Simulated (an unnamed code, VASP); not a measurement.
## Cd3Se: VASP beside the unnamed code

```
Cd Se
1.0
    -2.05447    2.05447    6.12739
     2.05447   -2.05447    6.12739
     2.05447    2.05447   -6.12739
Cd Se
3 1
Direct
  0.50000 0.50000 0.00000
  0.25000 0.75000 0.50000
  0.75000 0.25000 0.50000
  0.00000 0.00000 0.00000
```

Alike in both runs: task single point; functional r2SCAN; k mesh 9 × 9 × 9; occupations fermi-dirac, width 0.05 eV; no spin polarisation.

|  | VASP | unnamed code |
| --- | --- | --- |
| version | VASP 6.6.1 | unnamed code |
| potentials or method | VASP PAW PBE potentials, release 64 (Cd, Se) | unnamed-code PAW |
| plane-wave cutoff (eV) | 520 | 500 |
| valence electrons in the cell | 42 | 76 |

VASP gave:

- gap on the k mesh at the Fermi level (eV): none
- pressure (GPa): -2.7
- traceless stress, the component that is largest in VASP (GPa): 2.20

What did the unnamed code give for the same quantities?

gap on the k mesh at the Fermi level (eV): none; pressure (GPa): -2.9; traceless stress, the component that is largest in VASP (GPa): 2.33.

VASP's potentials were made for PBE, not for r2SCAN. A gap of «none» marks a metal or a gap that the smearing closes. With one functional, cell and mesh, what is left measures potentials, basis and numerics. VASP's potentials hold 42 valence electrons a cell and the unnamed code's 76, so a difference there can come from the potentials and not from the codes.

Cost of the runs:

- unnamed code: 24 s of wall time on 2 threads of an Arm Neoverse V1, started by `dft run input.yaml --threads 2 --pin off --max-ram 5632MiB --backend cpu --events-out ev --progress --plain --runs-dir out`.

Each run was timed once on a shared host, so it is rough. A time includes anything else that the run computed. The unnamed code was a development build.
